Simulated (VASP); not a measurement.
The system is MoH6.

```xyz
7
Lattice="4.4922 0.0000 0.0000 -2.2461 3.8903 0.0000 0.0000 0.0000 4.1628" Properties=species:S:1:pos:R:3 pbc="T T T"
H     1.5023    2.6021    1.0854
H    -1.5023    2.6021    3.0774
H     3.0046    0.0000    3.0774
H     0.7438    1.2882    3.0774
H    -0.7438    1.2882    1.0854
H     1.4875    0.0000    1.0854
Mo    0.0000    0.0000    0.0000
```

The cell was generated, and may not be a known phase.

- Program: VASP 6.6.1
- Task: relaxation of cell and atoms
- Functional: PBE
- Potentials or basis: VASP PAW PBE potentials, release 64 (H, Mo_sv)
- Cutoff: 500 eV
- k mesh: 3 × 3 × 3
- Occupations: gaussian, width 0.15 eV
- Spin: no spin polarisation

At the start: pressure -9.5 GPa; volume 10.39 Å³/atom.

Question: How do energy, volume and symmetry change on relaxing?

Answer: Over 26 steps the energy falls by 797.1 meV/atom and the volume is 4.82 Å³/atom (-53.6 %); space group P-31m (No. 162, to 0.1 Å) before, P6/mmm (No. 191, to 0.1 Å).

The path:
| step | energy change (eV) | largest force (eV/Å) | pressure (GPa) | volume (Å³) |
| --- | --- | --- | --- | --- |
| 1 | 0.0000 | 0.1870 | -9.54 | 72.75 |
| 2 | -0.3473 | 0.6711 | -6.89 | 66.43 |
| 3 | -0.6437 | 1.6452 | -0.89 | 57.74 |
| 4 | -0.0154 | 4.3128 | 27.00 | 42.71 |
| 5 | -0.6525 | 2.0366 | 2.08 | 55.03 |
| 6 | -0.7970 | 2.1120 | 2.35 | 53.47 |
| 7 | -1.2410 | 2.3297 | 4.00 | 48.94 |
| 8 | -2.0636 | 2.7692 | 12.24 | 40.68 |
| 9 | -1.8920 | 3.5568 | 81.35 | 27.04 |
| 10 | -2.3342 | 3.3912 | 38.58 | 32.63 |
| 11 | -2.7593 | 3.0379 | 38.89 | 31.64 |
| 12 | -3.5780 | 2.1120 | 46.09 | 28.81 |
| 13 | -2.7114 | 1.0645 | 103.58 | 23.65 |
| 14 | -3.6293 | 1.7755 | 56.52 | 27.30 |
| 15 | -4.0468 | 1.5493 | 43.56 | 28.31 |
| 16 | -4.8265 | 1.0465 | 12.99 | 31.48 |
| 17 | -4.8435 | 0.6491 | -19.39 | 38.51 |
| 18 | -5.0454 | 0.7513 | -7.92 | 35.11 |
| 19 | -5.0480 | 0.7763 | -5.75 | 34.63 |
| 20 | -5.1258 | 0.7441 | -5.20 | 34.43 |
| 21 | -5.3276 | 0.6194 | -2.89 | 33.85 |
| 22 | -5.5288 | 0.2090 | 5.14 | 32.70 |
| 23 | -5.5294 | 0.1604 | 6.10 | 32.60 |
| 24 | -5.5709 | 0.0640 | 2.41 | 33.27 |
| 25 | -5.5773 | 0.0841 | 0.47 | 33.68 |
| 26 | -5.5799 | 0.0523 | 0.11 | 33.73 |

Final structure:
```cif
data_structure
_symmetry_space_group_name_H-M 'P 1'
_symmetry_Int_Tables_number 1
_cell_length_a 3.4554
_cell_length_b 3.4554
_cell_length_c 3.2622
_cell_angle_alpha 90.000
_cell_angle_beta 90.000
_cell_angle_gamma 120.000
_cell_volume 33.73
loop_
_atom_site_label
_atom_site_type_symbol
_atom_site_fract_x
_atom_site_fract_y
_atom_site_fract_z
_atom_site_occupancy
H1 H 0.49820 0.49820 0.25431 1
H2 H 0.00000 0.49820 0.74569 1
H3 H 0.49820 0.00000 0.74569 1
H4 H 0.50180 0.50180 0.74569 1
H5 H 0.00000 0.50180 0.25431 1
H6 H 0.50180 0.00000 0.25431 1
Mo1 Mo 0.00000 0.00000 0.00000 1
```

Caveat: the k points lie up to 0.70 Å⁻¹ apart in the final cell; the volume moved by over 15 % at a fixed basis, so the end points are rough; the relaxation stopped at a loose force limit of 0.08 eV/Å, so its end isn't a converged minimum.

The PBE cell relaxation behind this (7 atoms in its input) took 2.9 min of wall time on one MPI rank of Intel Xeon 8481C. Launch command: `mpirun -np 1 vasp_std > vasp.out`. The host was shared with other jobs, which can slow a run.
